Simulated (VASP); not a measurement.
# Be3CdSe4 in VASP: a series of runs

Runs on Be3CdSe4. Level: PBE. Tasks: single point.

All numbers are computed with VASP 6.6.1; they aren't measurements. Logs are shortened: lines on timing, memory, paths and dates and some standing lists are left out, and cuts for length are marked.

## Step 1: The cell of the first run

The structure is orthorhombic, space group Pmn2_1 (No. 31). The conventional cell has a = 7.690 Å, b = 6.596 Å, c = 6.282 Å, α = 90.00°, β = 90.00°, γ = 90.00°. Be (site symmetry m) has 4 Se at 2.23 to 2.28 Å within 2.9 Å. Be (site symmetry 1) has 4 Se at 2.24 to 2.31 Å within 3.0 Å. Cd (site symmetry m) has 4 Se at 2.62 to 2.63 Å within 3.5 Å. Within 3.0 Å of Se (site symmetry m) lie 3 Be at 2.27 to 2.28 Å and 1 Cd at 2.63 Å. Within 2.9 Å of Se (site symmetry 1) lie 3 Be at 2.23 to 2.27 Å and 1 Cd at 2.62 Å. Within 3.0 Å of Se (site symmetry m) lie 3 Be at 2.28 to 2.31 Å and 1 Cd at 2.63 Å.

## Step 2: Single point, PBE

File INCAR:

```
SYSTEM = Be3CdSe4
ALGO = Normal ; EDIFF = 1E-6
ENCUT = 520 ; GGA = PE
ISIF = 2 ; ISMEAR = 0
LASPH = .TRUE. ; LCHARG = .FALSE.
LREAL = Auto ; LWAVE = .FALSE.
NBANDS = 56 ; NELM = 80
PREC = Accurate ; SIGMA = 0.15
```

File KPOINTS:

```
k-points
0
G
  2 2 2
  0 0 0
```

File POSCAR:

```
Be3CdSe4
1.0
    7.6897350929      0.0000000000      0.0000000000
    0.0000000000      6.5955499234      0.0000000000
    0.0000000000      0.0000000000      6.2815154020
Be Cd Se
6 2 8
Direct
    0.0000000000      0.1828413402      0.4968982850
    0.2487117471      0.6614762711      0.4972649682
    0.7512882529      0.6614762711      0.4972649682
    0.5000000000      0.8171586598     -0.0031017150
    0.7487117471      0.3385237289     -0.0027350318
    0.2512882529      0.3385237289     -0.0027350318
    0.5000000000      0.1611959663      0.5021910555
    0.0000000000      0.8388040337      0.0021910555
    0.0000000000      0.2129198043      0.8563804170
    0.2756406893      0.6495044356      0.8567798150
    0.7243593107      0.6495044356      0.8567798150
    0.0000000000      0.8445567838      0.4214406761
    0.5000000000      0.7870801957      0.3563804170
    0.7756406893      0.3504955644      0.3567798150
    0.2243593107      0.3504955644      0.3567798150
    0.5000000000      0.1554432162      0.9214406761
```

Potentials or basis: VASP PAW PBE potentials, release 64 (Be, Cd, Se).

Started as:

```console
$ cat potpaw_PBE.64/Be/POTCAR potpaw_PBE.64/Cd/POTCAR potpaw_PBE.64/Se/POTCAR > POTCAR
$ mpirun -np 1 vasp_std > vasp.out
```

OUTCAR:

```text
SYSTEM = Be3CdSe4
   EDIFF = 1E-6
   ENCUT = 520
   GGA = PE
   ISIF = 2
   ISMEAR = 0
   LASPH = .TRUE.
   LREAL = Auto
   NELM = 80
   PREC = Accurate

 ion  position               nearest neighbor table
   1  0.000  0.183  0.497-  14 2.23  15 2.23   9 2.27  12 2.28
   2  0.249  0.661  0.497-  15 2.24  10 2.27  13 2.28  12 2.31
   3  0.751  0.661  0.497-  14 2.24  11 2.27  13 2.28  12 2.31
   4  0.500  0.817  0.997-  10 2.23  11 2.23  13 2.27  16 2.28
   5  0.749  0.339  0.997-  11 2.24  14 2.27   9 2.28  16 2.31
   6  0.251  0.339  0.997-  10 2.24  15 2.27   9 2.28  16 2.31
[... 8 lines left out ...]
  15  0.224  0.350  0.357-   1 2.23   2 2.24   6 2.27   7 2.62
  16  0.500  0.155  0.921-   4 2.28   5 2.31   6 2.31   7 2.63

  LATTYP: Found a simple orthorhombic cell.
 ALAT       =     6.2815154020
 B/A-ratio  =     1.0499934333
 C/A-ratio  =     1.2241847072

  Lattice vectors:

 A1 = (   0.0000000000,   0.0000000000,  -6.2815154020)
 A2 = (   0.0000000000,   6.5955499234,   0.0000000000)
 A3 = (   7.6897350929,   0.0000000000,   0.0000000000)

Analysis of symmetry for initial positions (statically):
=====================================================================
 Subroutine PRICEL returns:
 Original cell was already a primitive cell.

 Routine SETGRP: Setting up the symmetry group for a
 simple orthorhombic supercell.

 Subroutine GETGRP returns: Found  4 space group operations
 (whereof  2 operations were pure point group operations)
 out of a pool of  8 trial point group operations.

The static configuration has the point symmetry C_1h.
 The point group associated with its full space group is C_2v.

Analysis of symmetry for dynamics (positions and initial velocities):
=====================================================================
 Subroutine PRICEL returns:
 Original cell was already a primitive cell.

 Routine SETGRP: Setting up the symmetry group for a
 simple orthorhombic supercell.

 Subroutine GETGRP returns: Found  4 space group operations
 (whereof  2 operations were pure point group operations)
 out of a pool of  8 trial point group operations.

The dynamic configuration has the point symmetry C_1h.
 The point group associated with its full space group is C_2v.

 Subroutine INISYM returns: Found  4 space group operations
 (whereof  2 operations are pure point group operations),
 and found     1 'primitive' translations

----------------------------------------------------------------------------------------

                                     Primitive cell

  volume of cell :     318.5861

  direct lattice vectors                    reciprocal lattice vectors
     7.689735093  0.000000000  0.000000000     0.130043491  0.000000000  0.000000000
     0.000000000  6.595549923  0.000000000     0.000000000  0.151617380  0.000000000
     0.000000000  0.000000000  6.281515402     0.000000000  0.000000000  0.159197254

  length of vectors
     7.689735093  6.595549923  6.281515402     0.130043491  0.151617380  0.159197254

  position of ions in fractional coordinates (direct lattice)
     0.000000000  0.182841340  0.496898285
     0.248711747  0.661476271  0.497264968
     0.751288253  0.661476271  0.497264968
     0.500000000  0.817158660  0.996898285
     0.748711747  0.338523729  0.997264968
     0.251288253  0.338523729  0.997264968
[... 8 lines left out ...]
     0.224359311  0.350495564  0.356779815
     0.500000000  0.155443216  0.921440676

  ion indices of the primitive-cell ions
   primitive index   ion index
                 1           1
                 2           2
                 3           3
                 4           4
                 5           5
                 6           6
[... 8 lines left out ...]
                15          15
                16          16

----------------------------------------------------------------------------------------

 KPOINTS: k-points

Automatic generation of k-mesh.
 Grid dimensions read from file:
 generate k-points for:    2    2    2

 Generating k-lattice:

[... 43 lines left out ...]
   LHFCALC =     F    Hartree Fock is set to
   AEXX    =    0.0000 exact exchange contribution
   IVDW    =     0    specifies the selected vdW correction
   LEPSILON=     F    determine dielectric tensor
   LRPA    =     F    only Hartree local field effects (RPA)
 non-spin polarized calculation
 Gauss-broadening in eV      SIGMA  =   0.15
  energy-cutoff  :      520.00
  volume of cell :      318.59
 maximum number of plane-waves:      8620
 NGX is ok and might be reduce to    60

 number of electron      84.0000006 magnetization

 Free energy of the ion-electron system (eV)
  ---------------------------------------------------
  ext. energy  EPLUGINS =         0.00000000
  ---------------------------------------------------
  free energy    TOTEN  =       -63.32457377 eV

  energy without entropy =      -63.32457377  energy(sigma->0) =      -63.32457377

 E-fermi :   3.2665     XC(G=0):  -9.2626

 val. band max:        2.5419947404   @ k =   0.0000   0.0000   0.0000
 cond. band min:       5.0772923916   @ k =   0.0000   0.0000   0.0000
 fundamental gap:      2.5352976512
 Fermi energy:         3.2665349160

 k-point     1 :       0.0000    0.0000    0.0000
  band No.  band energies     occupation
      1     -10.8797      2.00000
      2      -9.9887      2.00000
      3      -9.9044      2.00000
      4      -9.8342      2.00000
      5      -9.7322      2.00000
      6      -9.5352      2.00000
[... 46 lines left out ...]
     53       8.1951      0.00000
     54       8.2133      0.00000

 k-point     2 :       0.5000    0.0000    0.0000
  band No.  band energies     occupation
      1     -10.5781      2.00000
      2     -10.5781      2.00000
      3      -9.6819      2.00000
      4      -9.6819      2.00000
      5      -9.6479      2.00000
      6      -9.6479      2.00000
[... 46 lines left out ...]
     53       8.1716      0.00000
     54       8.1716      0.00000
[... 283 lines left out ...]
     53       7.6538      0.00000
     54       7.6538      0.00000

 k-point     8 :       0.5000    0.5000    0.5000
  band No.  band energies     occupation
      1     -10.0554      2.00000
      2     -10.0554      2.00000
      3      -9.9759      2.00000
      4      -9.9759      2.00000
      5      -9.9020      2.00000
      6      -9.9020      2.00000
[... 46 lines left out ...]
     53       7.7660      0.00000
     54       7.7660      0.00000
 [bands above 54 left out]

------------------------ aborting loop because EDIFF is reached ----------------------------------------

  FORCE on cell =-STRESS in cart. coord.  units (eV):
  Direction    XX          YY          ZZ          XY          YZ          ZX
  --------------------------------------------------------------------------------------
  -------------------------------------------------------------------------------------
  Total        0.8864354      0.6504702      0.3186487      0.0000000      0.0000000      0.0000000
  in kB        4.4579057      3.2712305      1.6024921      0.0000000      0.0000000      0.0000000
  external PRESSURE =       3.1105428 kB  Pullay stress =       0.0000000 kB

 VOLUME and BASIS-vectors are now :
 -----------------------------------------------------------------------------
  energy-cutoff  :      520.00
  volume of cell :      318.59
      direct lattice vectors                 reciprocal lattice vectors
     7.689735093  0.000000000  0.000000000     0.130043491  0.000000000  0.000000000
     0.000000000  6.595549923  0.000000000     0.000000000  0.151617380  0.000000000
     0.000000000  0.000000000  6.281515402     0.000000000  0.000000000  0.159197254

 POSITION                                       TOTAL-FORCE (eV/Angst)
 -----------------------------------------------------------------------------------
      0.00000      1.20594      3.12127         0.000000     -0.028941      0.005574
      1.91253      4.36280      3.12358         0.025560      0.001613     -0.002841
      5.77721      4.36280      3.12358        -0.025560      0.001613     -0.002841
      3.84487      5.38961      6.26203         0.000000      0.028941      0.005574
      5.75739      2.23275      6.26434         0.025560     -0.001613     -0.002841
      1.93234      2.23275      6.26434        -0.025560     -0.001613     -0.002841
[... 8 lines left out ...]
      1.72526      2.31171      2.24112        -0.016409      0.027020     -0.044806
      3.84487      1.02523      5.78804         0.000000     -0.024787      0.028068
 -----------------------------------------------------------------------------------
    total drift:                               -0.000000     -0.000000      0.013131

  FREE ENERGIE OF THE ION-ELECTRON SYSTEM (eV)
  ---------------------------------------------------
  free  energy   TOTEN  =       -63.3245737685 eV

  energy  without entropy=      -63.3245737685  energy(sigma->0) =      -63.32457377
```

It took 4.1 min on 1 thread of Intel Xeon Platinum 8259CL at 2.50GHz (Skylake/Cascade Lake), shared host; peak memory 0.4 GiB.

What came out:

* Free energy: -63.3246 eV
* Pressure: 0.3 GPa
* Largest force: 0.063 eV/Å
* Band gap on the k mesh: 2.54 eV

Forces on the atoms (eV/Å):
```
Be   0.000 -0.029  0.006
Be   0.026  0.002 -0.003
Be  -0.026  0.002 -0.003
Be   0.000  0.029  0.006
Be   0.026 -0.002 -0.003
Be  -0.026 -0.002 -0.003
Cd   0.000 -0.005  0.063
Cd   0.000  0.005  0.063
Se   0.000  0.042 -0.001
Se   0.016 -0.027 -0.045
Se  -0.016 -0.027 -0.045
Se   0.000  0.025  0.028
Se   0.000 -0.042 -0.001
Se   0.016  0.027 -0.045
Se  -0.016  0.027 -0.045
Se   0.000 -0.025  0.028
```

Levels at points of the mesh, in eV from the valence-band top:
```
           k point  band 40  band 41  band 42  band 43  band 44  band 45
(0.00, 0.00, 0.00)    -0.23    -0.13     0.00     2.54     2.96     3.21
(0.50, 0.00, 0.00)    -0.71    -0.62    -0.62     3.65     3.65     3.86
(0.00, 0.50, 0.00)    -0.74    -0.43    -0.33     2.76     3.19     3.59
(0.50, 0.50, 0.00)    -1.12    -0.68    -0.68     3.58     3.58     4.17
(0.00, 0.00, 0.50)    -0.61    -0.45    -0.45     3.03     3.03     3.65
(0.50, 0.00, 0.50)    -1.14    -0.64    -0.64     3.65     3.65     4.10
(0.00, 0.50, 0.50)    -1.09    -0.72    -0.72     3.09     3.09     3.43
(0.50, 0.50, 0.50)    -1.07    -0.92    -0.92     3.50     3.50     4.25
```

Caveat: the k points lie up to 0.50 Å⁻¹ apart. A k mesh can miss the band edges.

## Step 3: Single point, PBE

File INCAR:

```
  PREC = Accurate
  ENCUT = 520
  EDIFF = 1E-6
  ISMEAR = 0
  SIGMA = 0.1
  LREAL = Auto
  LASPH = True
  NELM = 100
  ALGO = Normal
  ISIF = 2
  LWAVE = False
  LCHARG = False
  GGA = PE
  NBANDS = 56
```

File KPOINTS:

```
Automatic mesh
0
Gamma
  2 2 2
```

File POSCAR:

```
Be3CdSe4
1.0
    0.0000000000      0.0000000000     -6.2905973607
    0.0000000000     -6.6053454958      0.0000000000
   -7.6704041967      0.0000000000      0.0000000000
Be Cd Se
6 2 8
Direct
    0.5024424945      0.8172096104      1.0000000000
    0.5027953189      0.3385286968      0.7507062501
    0.5027953189      0.3385286968      0.2492937499
    0.0024424945      0.1827903896      0.5000000000
    0.0027953189      0.6614713032      0.2507062501
    0.0027953189      0.6614713032      0.7492937499
    0.4969236822      0.8377625081      0.5000000000
    0.9969236822      0.1622374919      1.0000000000
    0.1432900321      0.7876690116      1.0000000000
    0.1439325770      0.3511524528      0.7236536077
    0.1439325770      0.3511524528      0.2763463923
    0.5788879995      0.1551063922      1.0000000000
    0.6432900321      0.2123309884      0.5000000000
    0.6439325770      0.6488475472      0.2236536077
    0.6439325770      0.6488475472      0.7763463923
    0.0788879995      0.8448936078      0.5000000000
```

Potentials or basis: VASP PAW PBE potentials, release 64 (Be, Cd, Se).

Started as:

```console
$ cat potpaw_PBE.64/Be/POTCAR potpaw_PBE.64/Cd/POTCAR potpaw_PBE.64/Se/POTCAR > POTCAR
$ mpirun -np 1 vasp_std > vasp.out
```

It took 3.6 min on 1 thread of Intel Xeon Platinum 8259CL at 2.50GHz (Skylake/Cascade Lake), shared host; peak memory 0.4 GiB.

The run converged. Its results:

* Free energy: -63.3237 eV
* Pressure: 0.3 GPa
* Largest force: 0.063 eV/Å
* Band gap on the k mesh: 2.50 eV

Forces on the atoms (eV/Å):
```
Be   0.000 -0.030 -0.010
Be  -0.004  0.001 -0.008
Be   0.004  0.001 -0.008
Be   0.000  0.030 -0.010
Be  -0.004 -0.001 -0.008
Be   0.004 -0.001 -0.008
Cd   0.000 -0.013  0.020
Cd   0.000  0.013  0.020
Se   0.000  0.004 -0.021
Se  -0.041 -0.014 -0.015
Se   0.041 -0.014 -0.015
Se   0.000  0.025  0.058
Se   0.000 -0.004 -0.021
Se  -0.041  0.014 -0.015
Se   0.041  0.014 -0.015
Se   0.000 -0.025  0.058
```

Stress tensor (GPa, compression positive):
```
0.63 0.00 0.00
0.00 0.13 0.00
0.00 0.00 0.04
```

Levels at points of the mesh, in eV from the valence-band top:
```csv
k point,band 39,band 40,band 41,band 42,band 43,band 44,band 45,band 46
"(0.00, 0.00, 0.00)",-0.46,-0.27,-0.15,0.00,2.50,2.95,3.21,3.99
"(0.50, 0.00, 0.00)",-0.64,-0.64,-0.44,-0.44,3.00,3.00,3.63,3.63
"(0.00, 0.50, 0.00)",-0.84,-0.77,-0.42,-0.32,2.73,3.15,3.59,3.61
"(0.50, 0.50, 0.00)",-1.12,-1.12,-0.70,-0.70,3.05,3.05,3.40,3.40
"(0.00, 0.00, 0.50)",-0.74,-0.74,-0.64,-0.64,3.63,3.63,3.82,3.82
"(0.50, 0.00, 0.50)",-1.15,-1.15,-0.67,-0.67,3.61,3.61,4.07,4.07
"(0.00, 0.50, 0.50)",-1.15,-1.15,-0.69,-0.69,3.55,3.55,4.15,4.15
"(0.50, 0.50, 0.50)",-1.08,-1.08,-0.94,-0.94,3.47,3.47,4.22,4.22
```

Caveat: the k points lie up to 0.50 Å⁻¹ apart.

## Step 4: Single point, PBE

File INCAR:

```
SYSTEM = Be3CdSe4
ALGO = Normal ; EDIFF = 1E-6
ENCUT = 520 ; GGA = PE
ISIF = 2 ; ISMEAR = 0
LASPH = .True. ; LCHARG = .False.
LREAL = Auto ; LWAVE = .False.
NBANDS = 56 ; NELM = 100
PREC = Accurate ; SIGMA = 0.1
```

File KPOINTS:

```
k-points
0
Gamma
  2 2 2
  0 0 0
```

File POSCAR:

```
Be3CdSe4
1.0
   -0.0007495760      0.0009893307     -6.2791337360
    0.0003865965     -6.5938863729      0.0010302189
   -7.7005205462      0.0001837821     -0.0000450858
Be Cd Se
6 2 8
Direct
    0.5036789544      0.8171893394      1.0000657543
    0.5033245240      0.3390190440      0.7502827556
    0.5034644194      0.3388718468      0.2492047226
    0.0034816484      0.1827417701      0.5000781112
    0.0033847799      0.6611279790      0.2503930786
    0.0033826517      0.6610811094      0.7495979272
    0.4953083487      0.8383326877      0.5001539392
    0.9954675961      0.1616336108      1.0002156457
    0.1438911719      0.7869893532      1.0000457969
    0.1438736267      0.3503474384      0.7245522936
    0.1440498666      0.3504264935      0.2756204270
    0.5775166446      0.1555699365      0.9998589077
    0.6437064703      0.2129531756      0.4997837024
    0.6440454660      0.6497309622      0.2246050568
    0.6440299266      0.6496041065      0.7755574827
    0.0773939047      0.8443811470      0.4999843987
```

Started as:

```console
$ cat potpaw_PBE.64/Be/POTCAR potpaw_PBE.64/Cd/POTCAR potpaw_PBE.64/Se/POTCAR > POTCAR
$ mpirun -np 1 vasp_std > vasp.out
```

Wall time 3.4 min (1 thread of Intel Xeon Platinum 8259CL at 2.50GHz (Skylake/Cascade Lake), shared host); peak memory 0.4 GiB.

Results (log left out):

```yaml
Free_energy: -63.3270 eV
Pressure: 0.2 GPa
Largest_force: 0.026 eV/Å
Band_gap_on_the_k_mesh: 2.53 eV
```

Forces in eV/Å, atoms in the order of the input:
```
Be  -0.001 -0.008  0.006
Be  -0.006  0.012  0.003
Be  -0.002  0.005  0.004
Be   0.003  0.008  0.004
Be  -0.009 -0.004  0.001
Be   0.007 -0.006  0.002
Cd   0.001 -0.011 -0.003
Cd   0.002  0.012 -0.004
Se   0.003  0.001 -0.003
Se   0.014 -0.008 -0.014
Se  -0.011 -0.009 -0.014
Se   0.002  0.009  0.024
Se  -0.003 -0.006 -0.007
Se   0.019  0.011 -0.009
Se  -0.014  0.006 -0.012
Se  -0.004 -0.012  0.022
```

Levels at points of the mesh, in eV from the valence-band top:
| k point | band 39 | band 40 | band 41 | band 42 | band 43 | band 44 | band 45 | band 46 |
| --- | --- | --- | --- | --- | --- | --- | --- | --- |
| (0.00, 0.00, 0.00) | -0.47 | -0.23 | -0.12 | 0.00 | 2.53 | 2.96 | 3.20 | 4.02 |
| (0.50, 0.00, 0.00) | -0.61 | -0.61 | -0.45 | -0.45 | 3.02 | 3.02 | 3.65 | 3.65 |
| (0.00, 0.50, 0.00) | -0.81 | -0.74 | -0.43 | -0.32 | 2.76 | 3.18 | 3.58 | 3.64 |
| (0.50, 0.50, 0.00) | -1.09 | -1.09 | -0.72 | -0.72 | 3.08 | 3.08 | 3.43 | 3.43 |
| (0.00, 0.00, 0.50) | -0.71 | -0.71 | -0.61 | -0.61 | 3.65 | 3.65 | 3.85 | 3.85 |
| (0.50, 0.00, 0.50) | -1.13 | -1.13 | -0.64 | -0.64 | 3.63 | 3.64 | 4.10 | 4.10 |
| (0.00, 0.50, 0.50) | -1.12 | -1.12 | -0.67 | -0.66 | 3.57 | 3.57 | 4.17 | 4.17 |
| (0.50, 0.50, 0.50) | -1.06 | -1.06 | -0.91 | -0.91 | 3.49 | 3.50 | 4.24 | 4.24 |

Caveat: the k points lie up to 0.50 Å⁻¹ apart.

## Step 5: Overview

```csv
cell,smearing,gap on the mesh (eV),pressure (GPa),largest force (eV/Å)
"a = 7.690, b = 6.596, c = 6.282 Å, 16 atoms, atomic positions A",gaussian 0.15 eV,2.54,0.3,0.06
"a = 6.291, b = 6.605, c = 7.670 Å, 16 atoms, atomic positions B",gaussian 0.1 eV,2.50,0.3,0.06
"a = 6.279, b = 6.594, c = 7.701 Å, 16 atoms, atomic positions C",gaussian 0.1 eV,2.53,0.2,0.03
```

Alike in all rows: task single point; level PBE; potentials or basis VASP PAW PBE potentials, release 64 (Be, Cd, Se); no spin polarisation; k mesh 2 × 2 × 2; cutoff (eV) 520.

Caveats: all runs use coarse meshes.

Total energies depend on the potentials used, so only differences within one code and one set of settings carry meaning.
